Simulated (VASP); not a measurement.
# Zr in VASP: a series of runs, part 2 of 2

VASP 6.6.1.

### Step 4. Single point, PBEsol (the cell strained at random)

INCAR reads:

```
ALGO     = Fast           # electronic algorithm
EDIFF    = 1E-6           # SCF threshold, eV
ENCUT    = 520            # plane-wave cutoff, eV
GGA      = PS             # functional
ISIF     = 2              # what is computed and relaxed
ISMEAR   = 0              # smearing method
LASPH    = True           # aspherical terms in the spheres
LCHARG   = False          # write CHGCAR
LREAL    = False          # projectors in reciprocal space
LWAVE    = False          # write WAVECAR
NBANDS   = 12             # bands
NELM     = 60             # most SCF steps
PREC     = Accurate       # precision mode
SIGMA    = 0.1            # smearing width, eV
```

KPOINTS reads:

```
k-points
0
Gamma
  14 14 14
```

POSCAR reads:

```
Zr
1.0
   -1.7911036000      1.7883886000      1.8204618000
    1.7734380000     -1.7764426000      1.7908502000
    1.7834292000      1.7687682000     -1.8085158000
Zr
1
Direct
    0.0000000000      0.0000000000      0.0000000000
```

Potentials or basis: VASP PAW PBE potentials, release 64 (Zr_sv).

Run with:

```
cat potpaw_PBE.64/Zr_sv/POTCAR > POTCAR
mpirun -np 1 vasp_std > vasp.out
```

OUTCAR:

```text
EDIFF = 1E-6
   ENCUT = 520
   GGA = PS
   ISIF = 2
   ISMEAR = 0
   LASPH = True
   LREAL = False
   NELM = 60
   PREC = Accurate

 ion  position               nearest neighbor table
   1  0.000  0.000  0.000-

  LATTYP: Found a triclinic cell.
 ALAT       =     3.0951397473
 B/A-ratio  =     1.6217441033
 C/A-ratio  =     1.0073103677
 COS(alpha) =     0.0012479759
 COS(beta)  =     0.3443960797
 COS(gamma) =     0.8121900042

  Lattice vectors:

 A1 = (   1.7834292000,   1.7687682000,  -1.8085158000)
 A2 = (   3.5491928000,   3.5494824000,  -0.0057196000)
 A3 = (   1.7911036000,  -1.7883886000,  -1.8204618000)

Analysis of symmetry for initial positions (statically):
=====================================================================
 Subroutine PRICEL returns:
 Original cell was already a primitive cell.

 Routine SETGRP: Setting up the symmetry group for a
 triclinic supercell.

 Subroutine GETGRP returns: Found  2 space group operations
 (whereof  2 operations were pure point group operations)
 out of a pool of  2 trial point group operations.

The static configuration has the point symmetry S_2 .

Analysis of symmetry for dynamics (positions and initial velocities):
=====================================================================
 Subroutine PRICEL returns:
 Original cell was already a primitive cell.

 Routine SETGRP: Setting up the symmetry group for a
 triclinic supercell.

 Subroutine GETGRP returns: Found  2 space group operations
 (whereof  2 operations were pure point group operations)
 out of a pool of  2 trial point group operations.

The dynamic configuration has the point symmetry S_2 .

 Subroutine INISYM returns: Found  2 space group operations
 (whereof  2 operations are pure point group operations),
 and found     1 'primitive' translations

----------------------------------------------------------------------------------------

                                     Primitive cell

  volume of cell :      22.8448

  direct lattice vectors                    reciprocal lattice vectors
    -1.791103600  1.788388600  1.820461800     0.001975308  0.280200799  0.275990448
     1.773438000 -1.776442600  1.790850200     0.282527748 -0.000325044  0.278290800
     1.783429200  1.768768200 -1.808515800     0.281756370  0.281729773  0.000446334

  length of vectors
     3.117766357  3.083500460  3.095139747     0.393302831  0.396570048  0.398445124

  position of ions in fractional coordinates (direct lattice)
     0.000000000  0.000000000  0.000000000

  ion indices of the primitive-cell ions
   primitive index   ion index
                 1           1

----------------------------------------------------------------------------------------

 KPOINTS: k-points

Automatic generation of k-mesh.
 Grid dimensions read from file:
 generate k-points for:   14   14   14

 Generating k-lattice:

  Cartesian coordinates                     Fractional coordinates (reciprocal lattice)
     0.000141093  0.020014343  0.019713603     0.071428571 -0.000000000  0.000000000
     0.020180553 -0.000023217  0.019877914    -0.000000000  0.071428571  0.000000000
     0.020125455  0.020123555  0.000031881     0.000000000 -0.000000000  0.071428571

  Length of vectors
     0.028093059  0.028326432  0.028460366

  Shift w.r.t. Gamma in fractional coordinates (k-lattice)
     0.000000000  0.000000000  0.000000000

 Subroutine IBZKPT returns following result:
 ===========================================

 Found   1376 irreducible k-points:

 Following reciprocal coordinates:
            Coordinates               Weight
  0.000000  0.000000  0.000000      1.000000
  0.071429  0.000000  0.000000      2.000000
  0.142857 -0.000000  0.000000      2.000000
  0.214286  0.000000  0.000000      2.000000
  0.285714  0.000000  0.000000      2.000000
  0.357143  0.000000  0.000000      2.000000
[... 16 lines left out ...]
  0.000000  0.142857  0.000000      2.000000
  0.071429  0.142857  0.000000      2.000000
 [... further k-points ...]
   k-points           NKPTS =   1376   k-points in BZ     NKDIM =   1376   number of bands    NBANDS=     12
   number of dos      NEDOS =    301   number of ions     NIONS =      1
   total plane-waves  NPLWV =  13824
   dimension x,y,z NGX =    24 NGY =   24 NGZ =   24
   dimension x,y,z NGXF=    48 NGYF=   48 NGZF=   48
   ions per type =               1
   NGX,Y,Z   is equivalent  to a cutoff of  12.80, 12.94, 12.89 a.u.
   NGXF,Y,Z  is equivalent  to a cutoff of  25.59, 25.88, 25.78 a.u.
 SYSTEM =  unknown system
   PREC   = accura    normal or accurate (medium, high low for compatibility)
   ISTART =      0    job   : 0-new  1-cont  2-samecut
   ICHARG =      2    charge: 1-file 2-atom 10-const
   ISPIN  =      1    spin polarized calculation?
   LNONCOLLINEAR =      F non collinear calculations
   LSORBIT =      F    spin-orbit coupling
   LASPH  =      T    aspherical Exc in radial PAW
   ENCUT  =  520.0 eV  38.22 Ry    6.18 a.u.   5.80  5.73  5.75*2*pi/ulx,y,z
   NELM   =     60;   NELMIN=  2; NELMDL= -5     # of ELM steps
   EDIFF  = 0.1E-05   stopping-criterion for ELM
   LREAL  =      F    real-space projection
   EDIFFG = 0.1E-04   stopping-criterion for IOM
   NSW    =      0    number of steps for IOM
   IBRION =     -1    ionic relax: 0-MD 1-quasi-New 2-CG
   NFREE  =      0    steps in history (QN), initial steepest desc. (CG)
   ISIF   =      2    stress and relaxation
   ISYM   =      2    0-nonsym 1-usesym 2-fastsym
   POTIM  = 0.5000    time-step for ionic-motion
   TEBEG  =    0.0;   TEEND  =   0.0 temperature during run
   PSTRESS=    0.0 pullay stress
   NELECT =      12.0000    total number of electrons
   NUPDOWN=      -1.0000    fix difference up-down
   EMIN   =  10.00;   EMAX   =-10.00  energy-range for DOS
   EFERMI =   0.00;   METHOD = LEGACY
   ISMEAR =     0;   SIGMA  =   0.10  broadening in eV -4-tet -1-fermi 0-gaus
   EFERMI_NEDOS =   21; number of points for ismear=-14 and -15
   IALGO  =     68    algorithm
   IMIX   =      4    mixing-type and parameters
     AMIX     =   0.40;   BMIX     =  1.00
     AMIX_MAG =   1.60;   BMIX_MAG =  1.00
  volume/ion in A,a.u.               =      22.84       154.16
  Fermi-wavevector in a.u.,A,eV,Ry     =   1.320908  2.496154 23.739407  1.744797
  Thomas-Fermi vector in A             =   2.450700
   LORBIT       =      0    0 simple, 1 ext, 2 COOP (PROOUT), +10 PAW based schemes
   GGA     = PS    functional components
   LHFCALC =     F    Hartree Fock is set to
   AEXX    =    0.0000 exact exchange contribution
   IVDW    =     0    specifies the selected vdW correction
   LEPSILON=     F    determine dielectric tensor
   LRPA    =     F    only Hartree local field effects (RPA)
 non-spin polarized calculation
 RMM-DIIS sequential band-by-band and
 Gauss-broadening in eV      SIGMA  =   0.10
  energy-cutoff  :      520.00
  volume of cell :       22.84
 maximum number of plane-waves:       632
   NGX = 11   NGY = 11   NGZ = 11

 number of electron      12.0000000 magnetization

 Free energy of the ion-electron system (eV)
  ---------------------------------------------------
  ext. energy  EPLUGINS =         0.00000000
  ---------------------------------------------------
  free energy    TOTEN  =        -9.00731020 eV

  energy without entropy =       -8.99906025  energy(sigma->0) =       -9.00318523

 E-fermi :   8.8027     XC(G=0): -11.2838

 val. band max:        8.8026201440   @ k =  -0.3571   0.1429   0.2143
 cond. band min:       8.8031457863   @ k =   0.2143   0.2143   0.0000
 fundamental gap:      0.0005256423
 Fermi energy:         8.8026653551

 k-point     1 :       0.0000    0.0000    0.0000
  band No.  band energies     occupation
      1     -39.5630      2.00000
      2     -17.0818      2.00000
      3     -17.0639      2.00000
      4     -17.0578      2.00000
      5       3.3754      2.00000
      6       9.8344      0.00000
      7       9.8591      0.00000
      8      10.0557      0.00000
      9      12.3541      0.00000
     10      12.5555      0.00000
     11      21.0700      0.00000
     12      21.2927      0.00000
[... 331 lines left out ...]
 k-point    24 :       0.0714    0.1429    0.0000
  band No.  band energies     occupation
      1     -39.5112      2.00000
      2     -17.4036      2.00000
      3     -17.1617      2.00000
      4     -17.0904      2.00000
      5       4.5099      2.00000
      6       9.3380      0.00000
      7       9.4173      0.00000
      8      11.1403      0.00000
      9      11.6705      0.00000
     10      12.6147      0.00000
     11      21.9363      0.00000
     12      22.9386      0.00000

 [... further k-points ...]
[... 5 lines left out ...]
  --------------------------------------------------------------------------------------
  -------------------------------------------------------------------------------------
  Total       -0.5804115     -0.5792645     -0.5442023      0.0190157     -0.0314053      0.0456748
  in kB      -40.7059876    -40.6255428    -38.1665265      1.3336310     -2.2025477      3.2033090
  external PRESSURE =     -39.8326857 kB  Pullay stress =       0.0000000 kB

 VOLUME and BASIS-vectors are now :
 -----------------------------------------------------------------------------
  energy-cutoff  :      520.00
  volume of cell :       22.84
      direct lattice vectors                 reciprocal lattice vectors
    -1.791103600  1.788388600  1.820461800     0.001975308  0.280200799  0.275990448
     1.773438000 -1.776442600  1.790850200     0.282527748 -0.000325044  0.278290800
     1.783429200  1.768768200 -1.808515800     0.281756370  0.281729773  0.000446334

 POSITION                                       TOTAL-FORCE (eV/Angst)
 -----------------------------------------------------------------------------------
      0.00000      0.00000      0.00000        -0.000000      0.000000     -0.000000
 -----------------------------------------------------------------------------------
    total drift:                                0.000000      0.000000      0.000000

  FREE ENERGIE OF THE ION-ELECTRON SYSTEM (eV)
  ---------------------------------------------------
  free  energy   TOTEN  =        -9.0073102046 eV

  energy  without entropy=       -8.9990602512  energy(sigma->0) =       -9.00318523
```

Run time: 3.7 min. Hardware: 1 thread of Intel Xeon 6975P-C, shared host; peak memory 0.45 GiB.

What came out:

```
Free energy            : -9.0073 eV
Pressure               : -4.0 GPa
Band gap on the k mesh : zero (band 6 reaches 9.83 eV, above the bottom of band 7 at 8.17 eV)
```

Levels at points of the mesh, in eV from the Fermi level:
```csv
k point,band 2,band 3,band 4,band 5,band 6,band 7,band 8,band 9,band 10,band 11
"(0.00, 0.00, 0.00)",-25.88,-25.87,-25.86,-5.43,1.03,1.06,1.25,3.55,3.75,12.27
"(0.50, 0.00, 0.00)",-26.90,-26.18,-25.87,-2.86,-0.68,1.60,3.60,4.36,6.42,10.12
"(0.00, 0.50, 0.00)",-26.92,-26.21,-25.88,-2.85,-0.65,1.70,3.52,4.26,6.50,10.03
"(0.50, 0.50, 0.00)",-26.90,-26.20,-25.88,-2.86,-0.83,1.70,3.80,4.43,6.47,10.06
"(0.00, 0.00, 0.50)",-26.91,-26.21,-25.89,-2.86,-0.82,1.76,3.76,4.38,6.51,10.00
"(0.50, 0.00, 0.50)",-26.90,-26.18,-25.87,-2.86,-0.68,1.58,3.61,4.38,6.41,10.14
"(0.00, 0.50, 0.50)",-26.91,-26.20,-25.88,-2.85,-0.65,1.68,3.53,4.28,6.49,10.05
"(0.50, 0.50, 0.50)",-26.61,-26.58,-26.56,-2.64,-2.61,5.66,5.82,5.84,7.29,7.61
```

Caveat: the cell differs from its parent crystal (the cell strained at random); the PAW data sets were made with another functional, which shifts forces and pressure a little.

### Step 5. Single point, PBEsol (the cell strained at random)

INCAR reads:

```
PREC = Accurate ; ENCUT = 520
EDIFF = 1E-6 ; ISMEAR = 0
SIGMA = 0.1 ; LREAL = False
LASPH = True ; NELM = 80
ALGO = Fast ; ISIF = 2
LWAVE = False ; LCHARG = True
GGA = PS ; LELF = True
LVHAR = True ; NBANDS = 12
```

KPOINTS reads:

```
regular mesh
0
Gamma
  14 14 14
```

POSCAR reads:

```
Zr
1.0
   -1.8239008000      1.8108869000      1.8147784000
    1.8058008000     -1.8025609000      1.7883524000
    1.8112308000      1.7898909000     -1.8064524000
Zr
1
Direct
    0.0000000000      0.0000000000      0.0000000000
```

Run with:

```
cat potpaw_PBE.64/Zr_sv/POTCAR > POTCAR
mpirun -np 1 vasp_std > vasp.out
```

Wall time 3.6 min (1 thread of Intel Xeon 6975P-C, shared host); peak memory 0.46 GiB.

It converged, with:

* Free energy: -8.9881 eV
* Pressure: -6.0 GPa
* Band gap on the k mesh: zero (band 6 reaches 9.55 eV, above the bottom of band 7 at 7.88 eV)

Stress tensor (GPa, compression positive):
```
-5.99  0.22  0.31
 0.22 -6.02 -0.14
 0.31 -0.14 -6.02
```

Levels at points of the mesh, in eV from the Fermi level:
```
           k point  band 4  band 5  band 6  band 7  band 8  band 9
(0.00, 0.00, 0.00)  -25.95   -5.38    1.04    1.06    1.20    3.54
(0.50, 0.00, 0.00)  -25.97   -2.78   -0.71    1.55    3.60    4.26
(0.00, 0.50, 0.00)  -25.98   -2.78   -0.63    1.61    3.48    4.15
(0.50, 0.50, 0.00)  -25.97   -2.78   -0.67    1.51    3.56    4.25
(0.00, 0.00, 0.50)  -25.97   -2.78   -0.65    1.60    3.50    4.17
(0.50, 0.00, 0.50)  -25.96   -2.78   -0.67    1.49    3.57    4.26
(0.00, 0.50, 0.50)  -25.97   -2.78   -0.69    1.60    3.56    4.21
(0.50, 0.50, 0.50)  -26.60   -2.52   -2.51    5.49    5.63    5.67
```

Caveat: the cell differs from its parent crystal (the cell strained at random); the PAW data sets were made with another functional, which shifts forces and pressure a little.

### Step 6. Summary

```tsv
cell	k mesh	gap on the mesh (eV)	pressure (GPa)
a = 3.167, b = 3.167, c = 3.250 Å, angles 110.0, 110.0, 108.9°, 1 atom	15 × 15 × 15	none	-9.9
a = 3.268, b = 3.251, c = 3.201 Å, angles 108.2, 109.5, 110.1°, 1 atom	14 × 14 × 14	none	-13.0
a = 3.118, b = 3.084, c = 3.095 Å, angles 109.7, 110.1, 108.8°, 1 atom	14 × 14 × 14	none	-4.0
a = 3.146, b = 3.116, c = 3.122 Å, angles 109.1, 109.9, 109.7°, 1 atom	14 × 14 × 14	none	-6.0
```

Alike in all rows: task single point; level PBEsol; potentials or basis VASP PAW PBE potentials, release 64 (Zr_sv); no spin polarisation; cutoff (eV) 520; smearing gaussian 0.1 eV.

Caveats: the PAW data sets were made with another functional, which shifts forces and pressure a little.

Total energies depend on the potentials used, so only differences within one code and one set of settings carry meaning.
